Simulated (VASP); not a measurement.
Input of a VASP 6.6.1 run:

The input INCAR:

```
PREC = Accurate ; ENCUT = 690
EDIFF = 1E-6 ; ISMEAR = -1
SIGMA = 0.05 ; LREAL = False
LASPH = True ; NELM = 120
ALGO = Normal ; ISIF = 2
LWAVE = False ; LCHARG = True
GGA = CA ; LELF = True
LVHAR = True ; NBANDS = 23
GGA_COMPAT = False
```

The input KPOINTS:

```
regular mesh
0
Gamma
  12 12 7
```

File POSCAR:

```
FeRu
1.0
    2.5325542409      0.0000000000      0.0000000000
   -1.2662771204      2.1932563091      0.0000000000
    0.0000000000      0.0000000000      3.9004332941
Fe Ru
1 1
Direct
    0.0000000000      0.0000000000      0.5000000000
    0.6666666667      0.3333333333      0.0000000000
```

Potentials or basis: VASP PAW LDA potentials, release 64 (Fe_sv, Ru_sv).

Command:

```console
$ cat potpaw_LDA.64/Fe_sv/POTCAR potpaw_LDA.64/Ru_sv/POTCAR > POTCAR
$ mpirun -np 1 vasp_std > vasp.out
```

(1) Estimate the pressure.

(2) Estimate the band gap on the k mesh.

Answers

(1) 23.7 GPa.

(2) zero (bands 16 and 17 overlap by 2.29 eV).

Caveat: the cell stands under pressure; the run has no spin polarisation.

The LDA single point behind this (2 atoms in its input) took 25 s of wall time on one MPI rank of Intel Xeon Platinum 8488C (Sapphire Rapids). The host was shared with other jobs, which can slow a run.
